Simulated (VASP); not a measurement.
Input of a VASP 6.6.1 run:

The input INCAR:

```
PREC = Accurate
ENCUT = 520
EDIFF = 1E-6
ISMEAR = 0
SIGMA = 0.01
LREAL = False
LASPH = True
NELM = 150
ALGO = Normal
ISIF = 2
LWAVE = False
LCHARG = False
ISPIN = 2
MAGMOM = 0 0 0 1.41
LORBIT = 11
LMAXMIX = 4
GGA = PE
NBANDS = 20
```

Contents of KPOINTS:

```
Automatic mesh
0
Gamma
  10 10 10
```

File POSCAR:

```
MoH3
1.0
    3.6685918878      0.0000000000      0.0000000000
    0.0000000000      3.6685918878      0.0000000000
    0.0000000000      0.0000000000      3.6685918878
H Mo
3 1
Direct
    0.5000000000      0.0000000000      0.0000000000
    0.0000000000      0.5000000000      0.0000000000
    0.0000000000      0.0000000000      0.5000000000
    0.0000000000      0.0000000000      0.0000000000
```

Potentials or basis: VASP PAW PBE potentials, release 64 (H, Mo_sv).

The run is started by

```console
$ cat potpaw_PBE.64/H/POTCAR potpaw_PBE.64/Mo_sv/POTCAR > POTCAR
$ mpirun -np 1 vasp_std > vasp.out
```

Q: Predict the band gap on the k mesh.

A: 0.13 eV (least direct gap 0.74 eV).

Q: What does it give for the pressure?

A: 0.0 GPa.

Q: Predict the site moments.

A: H -0.02; Mo +2.56 μB.

A k mesh can miss the band edges.

The PBE single point behind this (4 atoms in its input) took 58 s on one MPI rank of AMD EPYC 9R45 (Zen 5). The host was shared, so the time is rough.
